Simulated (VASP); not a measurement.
# BN in VASP: a series of runs

BN is run at these levels: LDA; tasks: single point.

All numbers are computed with VASP 6.6.1; they aren't measurements. Logs are shortened: lines on timing, memory, paths and dates and some standing lists are left out, and cuts for length are marked.

### 1 The cell of the first run

The structure is hexagonal, space group P6_3mc (No. 186). Conventional cell: a = 2.541 Å, b = 2.541 Å, c = 4.203 Å, α = 90.00°, β = 90.00°, γ = 120.00°. Within 2.2 Å of B (site symmetry 3m) lie 5 N at 1.47 to 2.15 Å. N (site symmetry 3m) has 5 B at 1.47 to 2.15 Å within 2.2 Å.

### 2 Single point, LDA (atoms moved along the polar distortion)

INCAR reads:

```
SYSTEM = BN
ALGO = Normal
EDIFF = 1E-6
ENCUT = 600
GGA_COMPAT = .FALSE.
ISIF = 2
ISMEAR = 0
LASPH = .TRUE.
LCHARG = .TRUE.
LELF = .TRUE.
LREAL = .FALSE.
LVHAR = .TRUE.
LWAVE = .FALSE.
NBANDS = 16
NELM = 120
PREC = Accurate
SIGMA = 0.01
```

KPOINTS reads:

```
k-points
0
G
  12 12 6
  0 0 0
```

POSCAR reads:

```
BN
1.0
    2.5405666218      0.0000000000      0.0000000000
   -1.2702833109      2.2001952345      0.0000000000
    0.0000000000      0.0000000000      4.2026461117
B N
2 2
Direct
    0.3333333333      0.6666666667     -0.0567236752
    0.6666666667      0.3333333333      0.4432763248
    0.3333333333      0.6666666667      0.4307236752
    0.6666666667      0.3333333333      0.9307236752
```

Potentials or basis: VASP PAW LDA potentials, release 64 (B, N).

Run with:

```
> cat potpaw_LDA.64/B/POTCAR potpaw_LDA.64/N/POTCAR > POTCAR
> mpirun -np 1 vasp_std > vasp.out
```

OUTCAR:

```text
SYSTEM = BN
   EDIFF = 1E-6
   ENCUT = 600
   ISIF = 2
   ISMEAR = 0
   LASPH = .TRUE.
   LREAL = .FALSE.
   NELM = 120
   PREC = Accurate

 ion  position               nearest neighbor table
   1  0.333  0.667  0.943-   4 1.47   4 1.47   4 1.47
   2  0.667  0.333  0.443-   3 1.47   3 1.47   3 1.47
   3  0.333  0.667  0.431-   2 1.47   2 1.47   2 1.47
   4  0.667  0.333  0.931-   1 1.47   1 1.47   1 1.47

  LATTYP: Found a hexagonal cell.
 ALAT       =     2.5405666218
 C/A-ratio  =     1.6542160617

  Lattice vectors:

 A1 = (   2.5405666218,   0.0000000000,   0.0000000000)
 A2 = (  -1.2702833109,   2.2001952345,   0.0000000000)
 A3 = (   0.0000000000,   0.0000000000,   4.2026461117)

Analysis of symmetry for initial positions (statically):
=====================================================================
 Subroutine PRICEL returns:
 Original cell was already a primitive cell.

 Routine SETGRP: Setting up the symmetry group for a
 hexagonal supercell.

 Subroutine GETGRP returns: Found 12 space group operations
 (whereof  6 operations were pure point group operations)
 out of a pool of 24 trial point group operations.

The static configuration has the point symmetry C_3v.
 The point group associated with its full space group is C_6v.

Analysis of symmetry for dynamics (positions and initial velocities):
=====================================================================
 Subroutine PRICEL returns:
 Original cell was already a primitive cell.

 Routine SETGRP: Setting up the symmetry group for a
 hexagonal supercell.

 Subroutine GETGRP returns: Found 12 space group operations
 (whereof  6 operations were pure point group operations)
 out of a pool of 24 trial point group operations.

The dynamic configuration has the point symmetry C_3v.
 The point group associated with its full space group is C_6v.

 Subroutine INISYM returns: Found 12 space group operations
 (whereof  6 operations are pure point group operations),
 and found     1 'primitive' translations

----------------------------------------------------------------------------------------

                                     Primitive cell

  volume of cell :      23.4917

  direct lattice vectors                    reciprocal lattice vectors
     2.540566622  0.000000000  0.000000000     0.393612980  0.227252560  0.000000000
    -1.270283311  2.200195235  0.000000000     0.000000000  0.454505120  0.000000000
[... 90 lines left out ...]
   LREAL  =      F    real-space projection
   EDIFFG = 0.1E-04   stopping-criterion for IOM
   NSW    =      0    number of steps for IOM
   IBRION =     -1    ionic relax: 0-MD 1-quasi-New 2-CG
   NFREE  =      0    steps in history (QN), initial steepest desc. (CG)
   ISIF   =      2    stress and relaxation
   ISYM   =      2    0-nonsym 1-usesym 2-fastsym
   POTIM  = 0.5000    time-step for ionic-motion
   TEBEG  =    0.0;   TEEND  =   0.0 temperature during run
   PSTRESS=    0.0 pullay stress
   NELECT =      16.0000    total number of electrons
   NUPDOWN=      -1.0000    fix difference up-down
   EMIN   =  10.00;   EMAX   =-10.00  energy-range for DOS
   EFERMI =   0.00;   METHOD = LEGACY
   ISMEAR =     0;   SIGMA  =   0.01  broadening in eV -4-tet -1-fermi 0-gaus
   EFERMI_NEDOS =   21; number of points for ismear=-14 and -15
   IALGO  =     38    algorithm
   IMIX   =      4    mixing-type and parameters
     AMIX     =   0.40;   BMIX     =  1.00
     AMIX_MAG =   1.60;   BMIX_MAG =  1.00
  volume/ion in A,a.u.               =       5.87        39.63
  Fermi-wavevector in a.u.,A,eV,Ry     =   1.440378  2.721921 28.227872  2.074690
  Thomas-Fermi vector in A             =   2.559129
   LORBIT       =      0    0 simple, 1 ext, 2 COOP (PROOUT), +10 PAW based schemes
   GGA     = CA    functional components
   LHFCALC =     F    Hartree Fock is set to
   AEXX    =    0.0000 exact exchange contribution
   IVDW    =     0    specifies the selected vdW correction
   LEPSILON=     F    determine dielectric tensor
   LRPA    =     F    only Hartree local field effects (RPA)
 non-spin polarized calculation
 Gauss-broadening in eV      SIGMA  =   0.01
  energy-cutoff  :      600.00
  volume of cell :       23.49
 maximum number of plane-waves:       801
   NGX = 11   NGY = 11   NGZ = 17

 number of electron      16.0000001 magnetization

 Free energy of the ion-electron system (eV)
  ---------------------------------------------------
  ext. energy  EPLUGINS =         0.00000000
  ---------------------------------------------------
  free energy    TOTEN  =       -36.94878885 eV

  energy without entropy =      -36.94878885  energy(sigma->0) =      -36.94878885

 E-fermi :   9.0260     XC(G=0): -13.0916

 val. band max:        8.8954070219   @ k =   0.0833   0.0833   0.0000
 cond. band min:      11.9169615920   @ k =   0.5000   0.0000   0.3333
 fundamental gap:      3.0215545700
 Fermi energy:         9.0260241158

 k-point     1 :       0.0000    0.0000    0.0000
  band No.  band energies     occupation
      1     -12.7551      2.00000
      2      -8.4461      2.00000
      3      -2.7871      2.00000
      4       4.5536      2.00000
      5       4.5536      2.00000
      6       5.9988      2.00000
[... 433 lines left out ...]
      3      -1.2861      2.00000
      4       0.7260      2.00000
      5       0.9897      2.00000
      6       2.2631      2.00000
[... 8 lines left out ...]
     15      23.5350      0.00000
     16      24.7216      0.00000

 [... further k-points ...]

------------------------ aborting loop because EDIFF is reached ----------------------------------------

  FORCE on cell =-STRESS in cart. coord.  units (eV):
  Direction    XX          YY          ZZ          XY          YZ          ZX
  --------------------------------------------------------------------------------------
  -------------------------------------------------------------------------------------
  Total       -0.3154611     -0.3154611      9.3255738      0.0000000      0.0000000      0.0000000
  in kB      -21.5150178    -21.5150178    636.0210907      0.0000000      0.0000000      0.0000000
  external PRESSURE =     197.6636851 kB  Pullay stress =       0.0000000 kB

 VOLUME and BASIS-vectors are now :
 -----------------------------------------------------------------------------
  energy-cutoff  :      600.00
  volume of cell :       23.49
      direct lattice vectors                 reciprocal lattice vectors
     2.540566622  0.000000000  0.000000000     0.393612980  0.227252560  0.000000000
    -1.270283311  2.200195235  0.000000000     0.000000000  0.454505120  0.000000000
     0.000000000  0.000000000  4.202646112     0.000000000  0.000000000  0.237945326

 POSITION                                       TOTAL-FORCE (eV/Angst)
 -----------------------------------------------------------------------------------
     -0.00000      1.46680      3.96426         0.000000      0.000000      0.775850
      1.27028      0.73340      1.86293        -0.000000      0.000000      0.775850
     -0.00000      1.46680      1.81018         0.000000      0.000000     -0.775850
      1.27028      0.73340      3.91150         0.000000      0.000000     -0.775850
 -----------------------------------------------------------------------------------
    total drift:                               -0.000000     -0.000000     -0.000211

  FREE ENERGIE OF THE ION-ELECTRON SYSTEM (eV)
  ---------------------------------------------------
  free  energy   TOTEN  =       -36.9487888548 eV

  energy  without entropy=      -36.9487888548  energy(sigma->0) =      -36.94878885
```

Run time: 26 s. Hardware: 1 thread of Intel Xeon 8481C, shared host; peak memory 0.14 GiB.

What came out:

```yaml
Free_energy: -36.9488 eV
Pressure: 19.8 GPa
Largest_force: 0.776 eV/Å
Band_gap_on_the_k_mesh: 3.02 eV (least direct gap 4.75 eV)
```

Forces on the atoms (eV/Å):
```
B    0.000  0.000  0.776
B    0.000  0.000  0.776
N    0.000  0.000 -0.776
N    0.000  0.000 -0.776
```

Stress tensor (GPa, compression positive):
```
-2.15  0.00  0.00
 0.00 -2.15  0.00
 0.00  0.00 63.60
```

Levels at points of the mesh, in eV from the valence-band top:
| k point | band 4 | band 5 | band 6 | band 7 | band 8 | band 9 | band 10 | band 11 | band 12 | band 13 |
| --- | --- | --- | --- | --- | --- | --- | --- | --- | --- | --- |
| (0.00, 0.00, 0.00) | -4.34 | -4.34 | -2.90 | -2.90 | -0.07 | 7.60 | 7.60 | 8.50 | 8.53 | 9.44 |
| (0.50, 0.00, 0.00) | -10.04 | -7.31 | -6.97 | -5.37 | -3.38 | 5.31 | 5.43 | 9.00 | 9.39 | 13.16 |
| (0.00, 0.00, 0.50) | -6.08 | -3.66 | -3.66 | -3.66 | -3.66 | 8.31 | 8.31 | 8.54 | 8.54 | 8.54 |
| (0.50, 0.00, 0.50) | -11.65 | -6.42 | -6.42 | -2.57 | -2.57 | 3.33 | 3.33 | 7.34 | 7.34 | 15.70 |

Caveat: the cell differs from its parent crystal (atoms moved along the polar distortion); the stress differs along the axes, from -2 to 64 GPa.

### 3 Single point, LDA (atoms moved along the polar distortion)

INCAR reads:

```
ALGO = Normal ; EDIFF = 1E-6
ENCUT = 600 ; GGA = CA
GGA_COMPAT = False ; ISIF = 2
ISMEAR = 0 ; LASPH = True
LCHARG = False ; LREAL = False
LWAVE = False ; NBANDS = 16
NELM = 120 ; PREC = Accurate
SIGMA = 0.01
```

KPOINTS reads:

```
k-points
0
Gamma
  12 12 6
```

POSCAR reads:

```
BN
1.0
    2.5405666218      0.0000000000      0.0000000000
   -1.2702833109      2.2001952345      0.0000000000
    0.0000000000      0.0000000000      4.2026461117
B N
2 2
Direct
    0.3333333333      0.6666666667     -0.0630000000
    0.6666666667      0.3333333333      0.4370000000
    0.3333333333      0.6666666667      0.4370000000
    0.6666666667      0.3333333333      0.9370000000
```

Potentials or basis: VASP PAW LDA potentials, release 64 (B, N).

Run with:

```
> cat potpaw_LDA.64/B/POTCAR potpaw_LDA.64/N/POTCAR > POTCAR
> mpirun -np 1 vasp_std > vasp.out
```

It took 26 s on 1 thread of Intel Xeon 8481C, shared host; peak memory 0.14 GiB.

Results (log left out):

```
Free energy            : -36.9075 eV
Pressure               : 20.4 GPa
Band gap on the k mesh : 2.97 eV (least direct gap 4.60 eV)
```

Stress tensor (GPa, compression positive):
```
-2.26  0.00  0.00
 0.00 -2.26  0.00
 0.00  0.00 65.65
```

Levels at points of the mesh, in eV from the valence-band top:
```
           k point  band 4  band 5  band 6  band 7  band 8  band 9  band 10  band 11  band 12  band 13
(0.00, 0.00, 0.00)   -4.35   -4.35   -2.91   -2.91   -0.07    7.61     7.61     8.54     8.73     9.30
(0.50, 0.00, 0.00)  -10.05   -7.32   -6.95   -5.39   -3.35    5.31     5.40     8.95     9.39    13.20
(0.00, 0.00, 0.50)   -6.07   -3.67   -3.67   -3.67   -3.67    8.33     8.33     8.54     8.54     8.54
(0.50, 0.00, 0.50)  -11.65   -6.44   -6.44   -2.53   -2.53    3.28     3.28     7.33     7.33    15.71
```

Caveat: the cell differs from its parent crystal (atoms moved along the polar distortion); the stress differs along the axes, from -2 to 66 GPa. A k mesh can miss the band edges.
